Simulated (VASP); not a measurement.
Hf8AgO16 (a cell with a defect), 25 atoms in the cell. The cell holds a defect, 25 atoms: a = 7.471 Å, b = 6.784 Å, c = 7.336 Å, α = 63.75°, β = 65.72°, γ = 61.72°. 

```yaml
Program: VASP 6.6.1
Task: single point
Functional: PBE
Potentials_or_basis: VASP PAW PBE potentials, release 64 (Hf_pv, O, Ag)
Cutoff: 520 eV
k_mesh: 1 × 1 × 1, shifted
Occupations: fermi-dirac, width 0.01 eV
Spin: no spin polarisation
Dipole_correction: no
Charge: 1
Further_INCAR_settings: ALGO = Normal; EDIFF = 1e-06; NBANDS = 112; NELECT = 186.0
```

Potentials or basis: VASP PAW PBE potentials, release 64 (Hf_pv, O, Ag).

The run is started by

```sh
$ cat potpaw_PBE.64/Hf_pv/POTCAR potpaw_PBE.64/O/POTCAR potpaw_PBE.64/Ag/POTCAR > POTCAR
$ mpirun -np 1 vasp_std > vasp.out
```

Hardware: 1 thread of Intel Xeon 8481C (shared host).

Task: How long does it take, and how much memory?

Result: Run time: 2.4 min on 1 thread of Intel Xeon 8481C (shared host), peak memory 0.41 GiB. Counts: scf iterations 17, k points 2.
